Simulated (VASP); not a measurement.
YTl4P: single point with PBE

Crystal: YTl4P.

```xyz
6
Lattice="5.8091 0.0000 0.0000 -2.9046 5.0309 0.0000 0.0000 0.0000 5.8390" Properties=species:S:1:pos:R:3 pbc="T T T"
Y     0.0000    0.0000    2.9195
Tl    0.0000    3.3539    4.3946
Tl    2.9046    1.6770    4.3946
Tl    2.9046    1.6770    1.4444
Tl    0.0000    3.3539    1.4444
P     0.0000    0.0000    0.0000
```

The cell was generated, and may not be a known phase.

- Program: VASP 6.6.1
- Task: single point
- Functional: PBE
- Potentials or basis: VASP PAW PBE potentials, release 64 (Y_sv, Tl_d, P)
- Cutoff: 500 eV
- k mesh: 3 × 3 × 3
- Occupations: gaussian, width 0.2 eV
- Spin: no spin polarisation
- Dipole correction: no
- Further INCAR settings: ALGO = Normal; EDIFF = 1e-06; NBANDS = 43

| Quantity | Value |
| --- | --- |
| Pressure | -0.3 GPa |
| Largest force | 0.013 eV/Å |
| Band gap on the k mesh | zero (bands 34 and 35 overlap by 1.10 eV) |

Forces in eV/Å, atoms in the order of the input:
```
Y    0.000  0.000  0.000
Tl   0.000  0.000 -0.013
Tl   0.000  0.000 -0.013
Tl   0.000  0.000  0.013
Tl   0.000  0.000  0.013
P    0.000  0.000  0.000
```

Levels at points of the mesh, in eV from the Fermi level:
| k point | band 30 | band 31 | band 32 | band 33 | band 34 | band 35 | band 36 | band 37 | band 38 | band 39 |
| --- | --- | --- | --- | --- | --- | --- | --- | --- | --- | --- |
| (0.00, 0.00, 0.00) | -1.94 | -1.94 | -1.64 | -1.64 | -1.20 | -0.65 | 0.52 | 0.84 | 0.84 | 2.21 |

It took 100 s on 1 thread of Intel Xeon 8259CL (shared host), peak memory 0.3 GiB.

Caveat: the k points lie up to 0.42 Å⁻¹ apart, too coarse for converged energies and pressures of a metal; spin-orbit coupling is left out, which moves the levels of the heavy elements.
